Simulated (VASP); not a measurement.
IrS:

```xyz
2
Lattice="3.0190 0.0000 0.0000 0.0000 3.0190 0.0000 0.0000 0.0000 3.9570" Properties=species:S:1:pos:R:3 pbc="T T T"
Ir    1.5095    1.5095    1.9785
S     0.0000    0.0000    0.0000
```

| Property | Result |
| --- | --- |
| Program | VASP 6.6.1 |
| Task | relaxation of cell and atoms |
| Functional | PBE |
| Potentials or basis | VASP PAW PBE potentials, release 64 (Ir, S) |
| Cutoff | 500 eV |
| k mesh | 6 × 6 × 4 |
| Occupations | gaussian, width 0.1 eV |
| Spin | no spin polarisation |

At the start: pressure -25.6 GPa; volume 18.03 Å³/atom.

How do energy, volume and symmetry change on relaxing?

Over 10 steps the energy falls by 471.0 meV/atom and the volume is 14.21 Å³/atom (-21.2 %); space group P4/mmm (No. 123, to 0.1 Å) before and after.

Step by step:
```tsv
step	energy change (eV)	largest force (eV/Å)	pressure (GPa)	volume (Å³)
1	0.0000	0.0000	-25.56	36.07
2	0.1046	0.0000	73.72	22.98
3	-0.8558	0.0000	-0.06	28.53
4	-0.8578	0.0000	1.40	28.32
5	-0.8580	0.0000	2.46	28.18
6	-0.9382	0.0000	2.15	28.13
7	-0.9397	0.0000	2.32	28.10
8	-0.9399	0.0000	2.27	28.11
9	-0.9373	0.0000	-3.16	28.88
10	-0.9420	0.0000	-0.01	28.41
```

Final structure:
```yaml
crystal:
  lattice:
    - [2.91254, 0.00000, 0.00000]
    - [0.00000, 2.91254, 0.00000]
    - [0.00000, 0.00000, 3.34956]
  atoms:
    - { symbol: Ir, position: [0.50000, 0.50000, 0.50000] }
    - { symbol: S, position: [0.00000, 0.00000, 0.00000] }
```

Caveat: the k points lie up to 0.47 Å⁻¹ apart in the final cell, too coarse for converged energies and pressures of a metal; the volume moved by over 15 % at a fixed basis, so the end points are rough; an odd number of electrons without spin polarisation forces a metal; a magnetic or distorted state may lie lower.

Timing: the PBE cell relaxation behind this (2 atoms in its input) took 1.7 min (wall time) on one MPI rank of Intel Xeon 8481C. Launch command: `mpirun -np 1 vasp_std > vasp.out`. The host was shared with other jobs.
